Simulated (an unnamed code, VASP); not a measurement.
# Two plane-wave programs on AsH3

The input INCAR:

```
SYSTEM = AsH3
  ALGO = Normal
  EDIFF = 1E-6
  ENCUT = 400
  GGA = PS
  GGA_COMPAT = .False.
  ISIF = 2
  ISMEAR = 0
  LASPH = .True.
  LCHARG = .False.
  LREAL = .False.
  LWAVE = .False.
  NBANDS = 17
  NELM = 120
  NELMDL = -8
  PREC = Accurate
  SIGMA = 0.005
```

KPOINTS

```
k-points
0
Gamma
  1 1 1
  0 0 0
```

POSCAR

```
AsH3
1.0
   12.5572003111      0.0000000000      0.0000000000
    0.0000000000     13.0572003111      0.0000000000
    0.0000000000      0.0000000000     13.5572003111
As H
1 3
Direct
    0.5262628400      0.5096004700      0.4578352900
    0.5290580700      0.4128441100      0.5217632200
    0.5511202500      0.5766399000      0.5477206000
    0.4063777000      0.5214262000      0.4756737900
```

Input for the unnamed code:

```yaml
crystal:
  lattice:
    - [12.5572003111, 0.0, 0.0]
    - [0.0, 13.0572003111, 0.0]
    - [0.0, 0.0, 13.5572003111]
  atoms:
    - { symbol: As, position: [0.52626284, 0.50960047, 0.45783529] }
    - { symbol: H, position: [0.52905807, 0.41284411, 0.52176322] }
    - { symbol: H, position: [0.55112025, 0.5766399, 0.5477206] }
    - { symbol: H, position: [0.4063777, 0.5214262, 0.47567379] }
hamiltonian:
  xc: pbesol
kpoints:
  mp_grid: { grid: [1, 1, 1] }
scf:
  occupations: { method: gaussian, width: 0.005 }
  max_iter: 140
  lower_state_search: "off"
output:
  forces: true
```

Alike in both runs: task single point; functional PBEsol; k mesh 1 × 1 × 1; occupations gaussian, width 0.005 eV; no spin polarisation.

|  | VASP | unnamed code |
| --- | --- | --- |
| version | VASP 6.6.1 | unnamed code |
| potentials or method | VASP PAW PBE potentials, release 64 (As_d, H) | scalar-relativistic, plane waves, PAW |
| plane-wave cutoff (eV) | 400 | 420 |
| valence electrons in the cell | 18 | 18 |

|  | VASP | unnamed code | unnamed code less VASP |
| --- | --- | --- | --- |
| rms of the force components (eV/Å) | 0.035 | 0.027 | -0.0081 |

VASP's potentials were made for PBE, not for PBEsol. Atom by atom the forces differ by 0.009 eV/Å (rms over components). The functional is the same, so the differences come from potentials, cutoffs and numerics.

Run times:

- unnamed code: 16 s of wall time on 1 NVIDIA H100 GPU, with 2 threads of an AMD EPYC 7R13 (Zen 3).

Each time is that of a single run on a shared host, so it is rough. A run may also have computed things that aren't shown. The unnamed code was a development build. These times show the scale of the cost.
